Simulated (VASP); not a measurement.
# RbAgBr2: single point with PBE

Crystal: RbAgBr2.

```xyz
4
Lattice="2.2725 1.3120 7.4490 -2.2725 1.3120 7.4490 0.0000 -2.6241 7.4490" Properties=species:S:1:pos:R:3 pbc="T T T"
Rb    2.2725    1.3120    7.4490
Ag    0.0000    0.0000   11.1735
Br    0.0000    0.0000    5.2157
Br    0.0000    0.0000   17.1313
```

| Item | Value |
| --- | --- |
| Program | VASP 6.6.1 |
| Task | single point |
| Functional | PBE |
| Potentials or basis | VASP PAW PBE potentials, release 64 (Rb_sv, Ag, Br) |
| Cutoff | 520 eV |
| k mesh | 6 × 6 × 6 |
| Occupations | gaussian, width 0.01 eV |
| Spin | no spin polarisation |

The pressure is -0.6 GPa, the largest force is 0.020 eV/Å and the band gap on the k mesh is 2.14 eV (least direct gap 2.24 eV).

Forces on the atoms (eV/Å):
```
Rb   0.000  0.000  0.000
Ag   0.000  0.000  0.000
Br   0.000  0.000 -0.020
Br   0.000  0.000  0.020
```

Levels at points of the mesh, in eV from the valence-band top:
```
           k point  band 15  band 16  band 17  band 18  band 19  band 20
(0.00, 0.00, 0.00)    -0.84    -0.10    -0.10     2.14     4.93     5.61
(0.50, 0.00, 0.00)    -1.46    -0.30    -0.04     4.12     5.01     5.98
(0.50, 0.50, 0.00)    -1.26    -0.37    -0.12     3.81     5.13     5.32
(0.50, 0.50, 0.50)    -1.11     0.00     0.00     3.09     4.26     5.24
```

It took 3 min on 1 thread of Oxide Virtual Turin-like Processor, with other jobs on the host, peak memory 0.49 GiB.

A k mesh can miss the band edges.
